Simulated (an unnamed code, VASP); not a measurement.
**CrC5: VASP beside the unnamed code**

Contents of INCAR:

```
SYSTEM = CrC5
  PREC = Accurate
  ENCUT = 700
  EDIFF = 1E-6
  ISMEAR = 0
  SIGMA = 0.2
  LREAL = .FALSE.
  LASPH = .TRUE.
  NELM = 200
  ALGO = Normal
  ISIF = 2
  LWAVE = .FALSE.
  LCHARG = .FALSE.
  ISPIN = 2
  MAGMOM = 0.53 0.53 0 0 0 0 0 0 0 0 0 0
  LORBIT = 11
  LMAXMIX = 4
  GGA = PE
  NBANDS = 50
  GGA_COMPAT = .FALSE.
```

The input KPOINTS:

```
Automatic mesh
0
G
  12 12 1
  0 0 0
```

File POSCAR:

```
CrC5
1.0
    2.4949387846      0.0000000000      0.0000000000
   -1.2474693923      2.1606803684      0.0000000000
    0.0000000000      0.0000000000     22.5448918397
Cr C
2 10
Direct
    0.6666666667      0.3333333333      0.5459655070
    0.3333333333      0.6666666667      0.4540344930
    0.0000000000      0.0000000000      0.8137974917
    0.6666666667      0.3333333333      0.8137853839
    0.3333333333      0.6666666667      0.0000109821
    0.6666666667      0.3333333333      0.9999890179
    0.0000000000      1.0000000000      0.1862025083
    0.3333333333      0.6666666667      0.1862146161
    0.0000000000      0.0000000000      0.6334282575
    0.3333333333      0.6666666667      0.6329927527
    0.0000000000      0.0000000000      0.3665717425
    0.6666666667      0.3333333333      0.3670072473
```

Input for the unnamed code:

```yaml
crystal:
  lattice:
    - [2.4949387846, 0.0, 0.0]
    - [-1.2474693923, 2.1606803684, 0.0]
    - [0.0, 0.0, 22.5448918397]
  atoms:
    - { symbol: Cr, position: [0.6666666667, 0.3333333333, 0.545965507], spin: 0.53 }
    - { symbol: Cr, position: [0.3333333333, 0.6666666667, 0.454034493], spin: 0.53 }
    - { symbol: C, position: [0.0, 0.0, 0.8137974917] }
    - { symbol: C, position: [0.6666666667, 0.3333333333, 0.8137853839] }
    - { symbol: C, position: [0.3333333333, 0.6666666667, 1.09821e-05] }
    - { symbol: C, position: [0.6666666667, 0.3333333333, 0.9999890179] }
    - { symbol: C, position: [0.0, 1.0, 0.1862025083] }
    - { symbol: C, position: [0.3333333333, 0.6666666667, 0.1862146161] }
    - { symbol: C, position: [0.0, 0.0, 0.6334282575] }
    - { symbol: C, position: [0.3333333333, 0.6666666667, 0.6329927527] }
    - { symbol: C, position: [0.0, 0.0, 0.3665717425] }
    - { symbol: C, position: [0.6666666667, 0.3333333333, 0.3670072473] }
basis:
  ecutwfc: 420
kpoints:
  mp_grid: { grid: [12, 12, 1] }
hamiltonian:
  xc: pbe
scf:
  occupations: { method: gaussian, width: 0.2 }
  lower_state_search: "off"
output:
  forces: true
  stress: true
  eigenvalues: true
  populations: true
magnetization:
  spin_polarized: true
```

Alike in both runs: task single point; functional PBE; k mesh 12 × 12 × 1; occupations gaussian, width 0.2 eV; collinear spin.

|  | VASP | unnamed code |
| --- | --- | --- |
| version | VASP 6.6.1 | unnamed code |
| potentials or method | VASP PAW PBE potentials, release 64 (Cr_sv, C) | scalar-relativistic, plane waves, PAW |
| plane-wave cutoff (eV) | 700 | 420 |
| valence electrons in the cell | 68 | 68 |

```csv
,VASP,unnamed code,unnamed code less VASP
gap on the k mesh at the Fermi level (eV),none,none,-
pressure (GPa),-0.4,0.0,+0.35
"traceless stress, the component that is largest in VASP (GPa)",0.13,0.28,+0.151
rms of the force components (eV/Å),0.005,0.006,+0.0004
net moment per atom (μB),0.07,0.07,0.000
size of the moment on the site where the two differ most (μB),0.38,0.39,+0.008
```

Site moments also hang on the region over which each program counts them. Atom by atom the forces differ by 0.003 eV/Å (rms over components). A gap of «none» marks a metal or a gap that the smearing closes.

Time and hardware:

|  | VASP | unnamed code |
| --- | --- | --- |
| wall time | not given | 6.7 s |
| run on | 1 core | 4 threads |
| processor | Intel Xeon Platinum 8488C (Sapphire Rapids) | Intel Xeon 6975P-C (Granite Rapids) |
| launch command | `mpirun -np 1 vasp_std > vasp.out` | `dft run input.yaml --threads 4 --pin off --max-ram 10240MiB --backend cpu --events-out ev --progress --plain --runs-dir out` |

Each run was timed once on a shared host, so it is rough. A run may also have computed things that aren't shown. The unnamed code was a development build. These times show the scale of the cost.
